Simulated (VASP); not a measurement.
Wanted: the native input for a VASP 6.6.1 run.

| Quantity | Value |
| --- | --- |
| Task | single point |
| Functional | PBE |
| Potentials or basis | VASP PAW PBE potentials, release 64 (W_sv) |
| Cutoff | 500 eV |
| k mesh | 12 × 12 × 12 |
| Occupations | methfessel-paxton, width 0.1 eV |
| Spin | no spin polarisation |
| Dipole correction | no |
| Further INCAR settings | ALGO = Normal; EDIFF = 1e-06; NBANDS = 13 |

The structure of W lies in POSCAR:

```
W
1.0
   -1.6031677168      1.6031677168      1.6031677168
    1.6031677168     -1.6031677168      1.6031677168
    1.6031677168      1.6031677168     -1.6031677168
W
1
Direct
    0.0000000000      0.0000000000      0.0000000000
```

One way to write it, as run:

INCAR

```
SYSTEM = W
PREC = Accurate
ENCUT = 500
EDIFF = 1E-6
ISMEAR = 1
SIGMA = 0.1
LREAL = .False.
LASPH = .True.
NELM = 120
ALGO = Normal
ISIF = 2
LWAVE = .False.
LCHARG = .False.
GGA = PE
NBANDS = 13
GGA_COMPAT = .False.
```

KPOINTS

```
regular mesh
0
Gamma
  12 12 12
  0 0 0
```

Potentials or basis: VASP PAW PBE potentials, release 64 (W_sv).

Launch:

```bash
$ cat potpaw_PBE.64/W_sv/POTCAR > POTCAR
$ mpirun -np 1 vasp_std > vasp.out
```

It gave:

```yaml
Pressure: -5.4 GPa
Band_gap_on_the_k_mesh: zero (bands 7 and 8 overlap by 6.05 eV)
```

Caveat: the cell stands under tension; spin-orbit coupling is left out, which moves the levels of the heavy elements.

It took 14 s on 1 thread of Intel Xeon 8259CL (shared host), peak memory 0.13 GiB.
